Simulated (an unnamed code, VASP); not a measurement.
One calculation of Pd, two programs

```xyz
1
Lattice="0.0000 1.9194 1.9194 1.9194 0.0000 1.9194 1.9194 1.9194 0.0000" Properties=species:S:1:pos:R:3 pbc="T T T"
Pd    0.0000    0.0000    0.0000
```

Alike in both runs: functional LDA; k mesh 26 × 26 × 26; occupations gaussian, width 0.1 eV; no spin polarisation.

The unnamed code relaxed the structure, and its values are those at the end. VASP's run is a single point on that final structure, the one shown.

|  | VASP | unnamed code |
| --- | --- | --- |
| version | VASP 6.6.1 | unnamed code |
| potentials or method | VASP PAW LDA potentials, release 64 (Pd), cutoff 520 eV | scalar-relativistic, plane waves, PAW |
| valence electrons in the cell | 10 | 18 |

```tsv
	VASP	unnamed code	unnamed code less VASP
gap on the k mesh at the Fermi level (eV)	none	none	-
pressure (GPa)	0.3	0.0	-0.33
```

LDA's correlation is that of Perdew and Zunger in VASP and of Perdew and Wang (1992) in the unnamed code. A gap of «none» marks a metal or a gap that the smearing closes. VASP's potentials hold 10 valence electrons a cell and the unnamed code's 18, so a difference there can come from the potentials and not from the codes.

How long it took:

|  | unnamed code | VASP |
| --- | --- | --- |
| wall time | 3.4 s | not given |
| run on | 4 threads | 1 core |
| processor | Intel Xeon 6975P-C (Granite Rapids) | Intel Xeon 6975P-C (Granite Rapids) |
| launch command | `dft run input.yaml --threads 4 --pin off --max-ram 10240MiB --backend cpu --events-out ev --progress --plain --runs-dir out` | `mpirun -np 1 vasp_std > vasp.out` |

Each time is that of a single run on a host shared with other jobs, which can slow it. The unnamed code's time covers its whole relaxation, of 4 steps. The unnamed code was a development build.
